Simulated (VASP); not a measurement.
# Si2P (P4/mmm) in VASP: a series of runs

The runs below take Si2P through relaxation of cell and atoms, single point, with PBE.

Everything below comes from runs of VASP 6.6.1. Logs are shortened: lines on timing, memory, paths and dates and some standing lists are left out, and cuts for length are marked.

### Step 1. The cell of the first run

The structure is tetragonal, space group P4/mmm (No. 123). The conventional cell has a = 3.498 Å, b = 3.498 Å, c = 4.897 Å, α = 90.00°, β = 90.00°, γ = 90.00°. Within 3.1 Å of Si (site symmetry 4mm) lie 2 Si at 2.38 to 2.52 Å and 4 P at 2.74 Å. Within 3.6 Å of P (site symmetry 4/mmm) lie 8 Si at 2.74 Å and 4 P at 3.50 Å.

The cell was generated, and may not be a known phase.

### Step 2. Relaxation of cell and atoms, PBE

INCAR reads:

```
ALGO = Normal
EDIFF = 1E-6
EDIFFG = -0.04
ENCUT = 600
GGA = PE
IBRION = 2
ISIF = 3
ISMEAR = 0
LASPH = T
LCHARG = F
LREAL = F
LWAVE = F
NELM = 60
NSW = 90
PREC = Accurate
SIGMA = 0.1
```

KPOINTS reads:

```
k-points
0
Gamma
  6 6 4
```

POSCAR reads:

```
Si2P
1.0
    3.4983796000      0.0000000000      0.0000000000
    0.0000000000      3.4983796000      0.0000000000
    0.0000000000      0.0000000000      4.8968876900
Si P
2 1
Direct
    0.0000000000      0.0000000000      0.7570443100
    0.0000000000      0.0000000000      0.2429556900
    0.5000000000      0.5000000000      0.0000000000
```

Potentials or basis: VASP PAW PBE potentials, release 64 (Si, P).

Launch:

```bash
$ cat potpaw_PBE.64/Si/POTCAR potpaw_PBE.64/P/POTCAR > POTCAR
$ mpirun -np 1 vasp_std > vasp.out
```

OUTCAR:

```text
EDIFF = 1E-6
   EDIFFG = -0.04
   ENCUT = 600
   GGA = PE
   IBRION = 2
   ISIF = 3
   ISMEAR = 0
   LASPH = T
   LREAL = F
   NELM = 60
   NSW = 90
   PREC = Accurate

 ion  position               nearest neighbor table
   1  0.000  0.000  0.757-   2 2.38   2 2.52   3 2.74   3 2.74   3 2.74   3 2.74
   2  0.000  0.000  0.243-   1 2.38   1 2.52   3 2.74   3 2.74   3 2.74   3 2.74
   3  0.500  0.500  0.000-   1 2.74   2 2.74   1 2.74   2 2.74   1 2.74   2 2.74   1 2.74   2 2.74

  LATTYP: Found a simple tetragonal cell.
 ALAT       =     3.4983796000
 C/A-ratio  =     1.3997588169

  Lattice vectors:

 A1 = (   3.4983796000,   0.0000000000,   0.0000000000)
 A2 = (   0.0000000000,   3.4983796000,   0.0000000000)
 A3 = (   0.0000000000,   0.0000000000,   4.8968876900)

Analysis of symmetry for initial positions (statically):
=====================================================================
 Subroutine PRICEL returns:
 Original cell was already a primitive cell.

 Routine SETGRP: Setting up the symmetry group for a
 simple tetragonal supercell.

 Subroutine GETGRP returns: Found 16 space group operations
 (whereof 16 operations were pure point group operations)
 out of a pool of 16 trial point group operations.

The static configuration has the point symmetry D_4h.

Analysis of symmetry for dynamics (positions and initial velocities):
=====================================================================
 Subroutine PRICEL returns:
 Original cell was already a primitive cell.

 Routine SETGRP: Setting up the symmetry group for a
 simple tetragonal supercell.

 Subroutine GETGRP returns: Found 16 space group operations
 (whereof 16 operations were pure point group operations)
 out of a pool of 16 trial point group operations.

The dynamic configuration has the point symmetry D_4h.

 Subroutine INISYM returns: Found 16 space group operations
 (whereof 16 operations are pure point group operations),
 and found     1 'primitive' translations

----------------------------------------------------------------------------------------

                                     Primitive cell

  volume of cell :      59.9313

  direct lattice vectors                    reciprocal lattice vectors
     3.498379600  0.000000000  0.000000000     0.285846625  0.000000000  0.000000000
     0.000000000  3.498379600  0.000000000     0.000000000  0.285846625  0.000000000
     0.000000000  0.000000000  4.896887690     0.000000000  0.000000000  0.204211341

  length of vectors
     3.498379600  3.498379600  4.896887690     0.285846625  0.285846625  0.204211341

  position of ions in fractional coordinates (direct lattice)
     0.000000000  0.000000000  0.757044310
     0.000000000  0.000000000  0.242955690
     0.500000000  0.500000000  0.000000000

  ion indices of the primitive-cell ions
   primitive index   ion index
                 1           1
[... 82 lines left out ...]
   POTIM  = 0.5000    time-step for ionic-motion
   TEBEG  =    0.0;   TEEND  =   0.0 temperature during run
   PSTRESS=    0.0 pullay stress
   NELECT =      13.0000    total number of electrons
   NUPDOWN=      -1.0000    fix difference up-down
   EMIN   =  10.00;   EMAX   =-10.00  energy-range for DOS
   EFERMI =   0.00;   METHOD = LEGACY
   ISMEAR =     0;   SIGMA  =   0.10  broadening in eV -4-tet -1-fermi 0-gaus
   EFERMI_NEDOS =   21; number of points for ismear=-14 and -15
   IALGO  =     38    algorithm
   IMIX   =      4    mixing-type and parameters
     AMIX     =   0.40;   BMIX     =  1.00
     AMIX_MAG =   1.60;   BMIX_MAG =  1.00
  volume/ion in A,a.u.               =      19.98       134.81
  Fermi-wavevector in a.u.,A,eV,Ry     =   0.983644  1.858818 13.164392  0.967556
  Thomas-Fermi vector in A             =   2.114817
   LORBIT       =      0    0 simple, 1 ext, 2 COOP (PROOUT), +10 PAW based schemes
   GGA     = PE    functional components
   LHFCALC =     F    Hartree Fock is set to
   AEXX    =    0.0000 exact exchange contribution
   IVDW    =     0    specifies the selected vdW correction
   LEPSILON=     F    determine dielectric tensor
   LRPA    =     F    only Hartree local field effects (RPA)
 conjugate gradient relaxation of ions
 non-spin polarized calculation
 Gauss-broadening in eV      SIGMA  =   0.10
  energy-cutoff  :      600.00
  volume of cell :       59.93
 maximum number of plane-waves:      2032
 NGX is ok and might be reduce to    28

--------------------------------------- Ionic step        1  -------------------------------------------

 number of electron      13.0000001 magnetization

 Free energy of the ion-electron system (eV)
  ---------------------------------------------------
  ext. energy  EPLUGINS =         0.00000000
  ---------------------------------------------------
  free energy    TOTEN  =       -14.29109213 eV

  energy without entropy =      -14.28526829  energy(sigma->0) =      -14.28818021

 E-fermi :   6.0839     XC(G=0):  -9.6962

 val. band max:        6.0744829036   @ k =   0.3333   0.1667   0.5000
 cond. band min:       6.1188190628   @ k =   0.5000   0.3333   0.5000
 fundamental gap:      0.0443361592
 Fermi energy:         6.0838683177

 k-point     1 :       0.0000    0.0000    0.0000
  band No.  band energies     occupation
      1      -7.2910      2.00000
      2      -0.4442      2.00000
      3      -0.2589      2.00000
      4       3.2423      2.00000
      5       3.5669      2.00000
      6       3.5669      2.00000
      7       8.7000      0.00000
      8       8.9473      0.00000
      9      10.0149      0.00000
     10      10.0149      0.00000
[... 403 lines left out ...]
  FREE ENERGIE OF THE ION-ELECTRON SYSTEM (eV)
  ---------------------------------------------------
  free  energy   TOTEN  =       -14.5161807106 eV

  energy  without entropy=      -14.5044855902  energy(sigma->0) =      -14.51033315

[... ionic steps 4 to 12 ...]

--------------------------------------- Ionic step       13  -------------------------------------------

 number of electron      12.9999999 magnetization

------------------------ aborting loop because EDIFF is reached ----------------------------------------
[... 69 lines left out ...]
--------------------------------------- Ionic step       15  -------------------------------------------

 number of electron      13.0000000 magnetization

 Free energy of the ion-electron system (eV)
  ---------------------------------------------------
  ext. energy  EPLUGINS =         0.00000000
  ---------------------------------------------------
  free energy    TOTEN  =       -14.58337628 eV

  energy without entropy =      -14.57489650  energy(sigma->0) =      -14.57913639

 E-fermi :   8.5405     XC(G=0): -10.5890

 val. band max:        8.5397597283   @ k =   0.1667   0.1667   0.2500
 cond. band min:       8.5880531031   @ k =   0.3333   0.0000   0.5000
 fundamental gap:      0.0482933748
 Fermi energy:         8.5404957258

 k-point     1 :       0.0000    0.0000    0.0000
  band No.  band energies     occupation
      1      -6.7152      2.00000
      2       0.1692      2.00000
      3       0.8180      2.00000
      4       6.2379      2.00000
      5       6.2379      2.00000
      6       7.7294      2.00000
      7      10.7053      0.00000
      8      12.7703      0.00000
      9      12.8091      0.00000
     10      12.8091      0.00000
[... 329 lines left out ...]
  FREE ENERGIE OF THE ION-ELECTRON SYSTEM (eV)
  ---------------------------------------------------
  free  energy   TOTEN  =       -14.5833762840 eV

  energy  without entropy=      -14.5748965021  energy(sigma->0) =      -14.57913639

 reached required accuracy - stopping structural energy minimisation
```

CONTCAR:

```text
Si2P
   1.00000000000000
     3.1420084021206196    0.0000000000000000   -0.0000000000000000
     0.0000000000000000    3.1420084021206196   -0.0000000000000000
    -0.0000000000000000    0.0000000000000000    4.9457125085147577
  Si              P
     2     1
Direct
     0.0000000000000000    0.0000000000000000    0.7413422263508502
     0.0000000000000000    0.0000000000000000    0.2586577736491499
     0.5000000000000000    0.5000000000000000    0.0000000000000000

  0.00000000E+00  0.00000000E+00  0.00000000E+00
  0.00000000E+00  0.00000000E+00  0.00000000E+00
  0.00000000E+00  0.00000000E+00  0.00000000E+00
```

Run time: 1.8 min. Hardware: 1 thread of AMD EPYC 7R13, shared host; peak memory 0.18 GiB.

Results:

```yaml
Free_energy: -14.5834 eV
Relaxed_volume: 16.28 Å³/atom
Relaxed_cell: a = 3.142 Å, b = 3.142 Å, c = 4.946 Å, α = 90.00°, β = 90.00°, γ = 90.00°
Space_group_after_relaxing_to_0.1_Å: P4/mmm (No. 123)
Energy_gained_by_relaxing: 97.4 meV/atom
Ionic_steps: 15
Pressure_after_relaxing: 0.3 GPa
Band_gap_on_the_k_mesh: zero (an odd number of electrons rules out a gap without spin polarisation)
```

The path:
```
step  energy change (eV)  largest force (eV/Å)  pressure (GPa)  volume (Å³)
   1              0.0000                0.1413           -6.85        59.93
   2             -0.2235                0.4666           -0.69        52.79
   3             -0.2251                0.5496           -0.13        52.27
   4             -0.2512                0.3595           -0.72        51.74
   5             -0.2417                0.8192           -0.45        50.19
   6             -0.2685                0.0661           -0.66        51.10
   7             -0.2685                0.1086           -0.65        51.05
   8             -0.2764                0.0002           -0.13        50.14
   9             -0.2814                0.0641            1.91        47.43
  10             -0.2871                0.0859            0.60        49.09
  11             -0.2892                0.1037            1.25        48.26
  12             -0.2895                0.1096            1.10        48.48
  13             -0.2890                0.0587            0.33        48.44
  14             -0.2912                0.0302            0.71        48.46
  15             -0.2923                0.0019            0.27        48.83
```

Final structure:
```
Si P
1.0
     3.14201    0.00000    0.00000
     0.00000    3.14201    0.00000
     0.00000    0.00000    4.94571
Si P
2 1
Direct
  0.00000 0.00000 0.74134
  0.00000 0.00000 0.25866
  0.50000 0.50000 0.00000
```

Levels at points of the mesh, in eV from the Fermi level:
```tsv
k point	band 3	band 4	band 5	band 6	band 7	band 8	band 9	band 10
(0.00, 0.00, 0.00)	-7.72	-2.30	-2.30	-0.81	2.16	4.23	4.27	4.27
(0.50, 0.00, 0.00)	-5.40	-4.92	-4.79	-1.66	0.22	1.74	3.60	4.62
(0.50, 0.50, 0.00)	-7.34	-7.34	-3.36	-2.04	-1.62	-0.96	-0.96	0.87
(0.00, 0.00, 0.50)	-2.55	-2.09	-2.09	-1.58	0.32	2.33	2.33	2.62
(0.50, 0.00, 0.50)	-8.47	-6.25	0.29	0.95	2.24	2.36	2.67	2.79
(0.50, 0.50, 0.50)	-7.04	-7.04	-6.37	-3.08	-3.08	-2.68	3.66	4.86
```

Caveat: the volume moved by over 15 % at a fixed basis, so the end points are rough; an odd number of electrons without spin polarisation forces a metal; a magnetic or distorted state may lie lower.

### Step 3. Single point, PBE

This run uses another cell than the first one, of 16.47 Å³/atom.

INCAR reads:

```
  PREC = Accurate
  ENCUT = 520
  EDIFF = 1E-6
  ISMEAR = 0
  SIGMA = 0.1
  LREAL = F
  LASPH = T
  NELM = 100
  ALGO = Normal
  ISIF = 2
  LWAVE = F
  LCHARG = T
  GGA = PE
  LELF = T
  LVHAR = T
  NBANDS = 14
```

KPOINTS reads:

```
regular mesh
0
Gamma
  14 14 10
```

POSCAR reads:

```
Si2P
1.0
    3.1572299413      0.0000000000      0.0000000000
    0.0000000000      3.1572299413      0.0000000000
    0.0000000000      0.0000000000      4.9566635319
Si P
2 1
Direct
    0.0000000000      0.0000000000      0.7458808080
    0.0000000000      0.0000000000      0.2541191920
    0.5000000000      0.5000000000      0.0000000000
```

Potentials or basis: VASP PAW PBE potentials, release 64 (Si, P).

Launch:

```bash
$ cat potpaw_PBE.64/Si/POTCAR potpaw_PBE.64/P/POTCAR > POTCAR
$ mpirun -np 1 vasp_std > vasp.out
```

It took 57 s on 1 thread of AMD EPYC 7R13, shared host; peak memory 0.25 GiB.

The run converged. Its results:

* Free energy: -14.6444 eV
* Pressure: -0.1 GPa
* Largest force: 0.008 eV/Å
* Band gap on the k mesh: zero (an odd number of electrons rules out a gap without spin polarisation)

Forces on the atoms (eV/Å):
```
Si   0.000  0.000  0.008
Si   0.000  0.000 -0.008
P    0.000  0.000  0.000
```

Levels at points of the mesh, in eV from the Fermi level:
| k point | band 3 | band 4 | band 5 | band 6 | band 7 | band 8 | band 9 | band 10 |
| --- | --- | --- | --- | --- | --- | --- | --- | --- |
| (0.00, 0.00, 0.00) | -7.53 | -2.34 | -2.34 | -0.98 | 2.17 | 4.12 | 4.23 | 4.23 |
| (0.50, 0.00, 0.00) | -5.24 | -4.86 | -4.76 | -1.51 | 0.18 | 1.65 | 3.46 | 4.52 |
| (0.50, 0.50, 0.00) | -7.30 | -7.30 | -3.28 | -2.01 | -1.66 | -0.92 | -0.92 | 1.03 |
| (0.00, 0.00, 0.50) | -2.37 | -2.14 | -2.14 | -1.67 | 0.22 | 2.37 | 2.37 | 2.61 |
| (0.50, 0.00, 0.50) | -8.32 | -6.14 | 0.24 | 1.14 | 2.14 | 2.22 | 2.77 | 2.79 |
| (0.50, 0.50, 0.50) | -7.02 | -7.02 | -6.23 | -2.96 | -2.96 | -2.63 | 3.84 | 4.59 |

Caveat: an odd number of electrons without spin polarisation forces a metal; a magnetic or distorted state may lie lower.

### Step 4. Relaxation of cell and atoms, PBE

This run uses another cell than the first one, of 16.38 Å³/atom.

INCAR reads:

```
ALGO = Normal ; EDIFF = 1E-7
EDIFFG = -0.01 ; ENCUT = 600
GGA = PE ; IBRION = 2
ISIF = 3 ; ISMEAR = 0
LASPH = True ; LCHARG = False
LREAL = False ; LWAVE = False
NELM = 100 ; NSW = 100
PREC = Accurate ; SIGMA = 0.1
```

KPOINTS reads:

```
k-points
0
Gamma
  14 14 10
```

POSCAR reads:

```
Si2P
1.0
    3.1500386375      0.0000000000      0.0000000000
    0.0000000000      3.1500386375      0.0000000000
    0.0000000000      0.0000000000      4.9537113655
Si P
2 1
Direct
    0.0000000000      0.0000000000      0.7415145862
    0.0000000000      0.0000000000      0.2584854138
    0.5000000000      0.5000000000      0.0000000000
```

Launch:

```bash
$ cat potpaw_PBE.64/Si/POTCAR potpaw_PBE.64/P/POTCAR > POTCAR
$ mpirun -np 1 vasp_std > vasp.out
```

Wall time 6 min (1 thread of AMD EPYC 7R13, shared host); peak memory 0.28 GiB.

The run converged. Its results:

```yaml
Free_energy: -14.6448 eV
Relaxed_volume: 16.46 Å³/atom
Relaxed_cell: a = 3.156 Å, b = 3.156 Å, c = 4.957 Å, α = 90.00°, β = 90.00°, γ = 90.00°
Space_group_after_relaxing_to_0.1_Å: P4/mmm (No. 123)
Energy_gained_by_relaxing: 2.2 meV/atom
Ionic_steps: 9
Pressure_after_relaxing: 0.0 GPa
Band_gap_on_the_k_mesh: zero (an odd number of electrons rules out a gap without spin polarisation)
```

Step by step:
```
step  energy change (eV)  largest force (eV/Å)  pressure (GPa)  volume (Å³)
   1              0.0000                0.3127           -0.19        49.15
   2             -0.0057                0.0618            0.33        49.01
   3             -0.0058                0.0204            0.43        48.99
   4             -0.0065                0.0129            0.06        49.30
   5             -0.0065                0.0098           -0.07        49.41
   6             -0.0066                0.0018           -0.04        49.40
   7             -0.0067                0.0117           -0.01        49.40
   8             -0.0067                0.0124           -0.01        49.40
   9             -0.0067                0.0018           -0.02        49.39
```

Final structure:
```yaml
crystal:
  lattice:
    - [3.15648, 0.00000, 0.00000]
    - [0.00000, 3.15648, 0.00000]
    - [0.00000, 0.00000, 4.95684]
  atoms:
    - { symbol: Si, position: [0.00000, 0.00000, 0.74598] }
    - { symbol: Si, position: [0.00000, 0.00000, 0.25402] }
    - { symbol: P, position: [0.50000, 0.50000, 0.00000] }
```

Levels at points of the mesh, in eV from the Fermi level:
```tsv
k point	band 2	band 3	band 4	band 5	band 6	band 7	band 8	band 9	band 10
(0.00, 0.00, 0.00)	-8.29	-7.52	-2.34	-2.34	-0.97	2.17	4.12	4.23	4.23
(0.50, 0.00, 0.00)	-11.32	-5.24	-4.86	-4.76	-1.50	0.18	1.65	3.46	4.52
(0.50, 0.50, 0.00)	-8.35	-7.30	-7.30	-3.28	-2.01	-1.66	-0.93	-0.93	1.03
(0.00, 0.00, 0.50)	-10.80	-2.37	-2.15	-2.15	-1.66	0.21	2.37	2.37	2.61
(0.50, 0.00, 0.50)	-10.73	-8.32	-6.15	0.24	1.14	2.14	2.22	2.77	2.79
(0.50, 0.50, 0.50)	-7.42	-7.02	-7.02	-6.23	-2.96	-2.96	-2.63	3.85	4.59
```

Caveat: an odd number of electrons without spin polarisation forces a metal; a magnetic or distorted state may lie lower.

### Step 5. Summary

```tsv
task	cell	k mesh	cutoff (eV)	gap on the mesh (eV)	pressure (GPa)	relaxed volume (Å³/atom)
relaxation of cell and atoms	relaxed from a = 3.498, b = 3.498, c = 4.897 Å, 3 atoms, atomic positions A	6 × 6 × 4	600	none	0.3	16.28
single point	a = 3.157, b = 3.157, c = 4.957 Å, 3 atoms, atomic positions B	14 × 14 × 10	520	none	-0.1	-
relaxation of cell and atoms	relaxed from a = 3.150, b = 3.150, c = 4.954 Å, 3 atoms, atomic positions C	14 × 14 × 10	600	none	0.0	16.46
```

Alike in all rows: level PBE; potentials or basis VASP PAW PBE potentials, release 64 (Si, P); no spin polarisation; smearing gaussian 0.1 eV.

Caveats: an odd number of electrons without spin polarisation forces a metal; a magnetic or distorted state may lie lower; the volume moved by over 15 % at a fixed basis, so the end points are rough (at least some runs).

Absolute energies hang on the potentials; compare differences alone.

The gap in the log of VASP goes by the Fermi energy; the results here count the filled bands.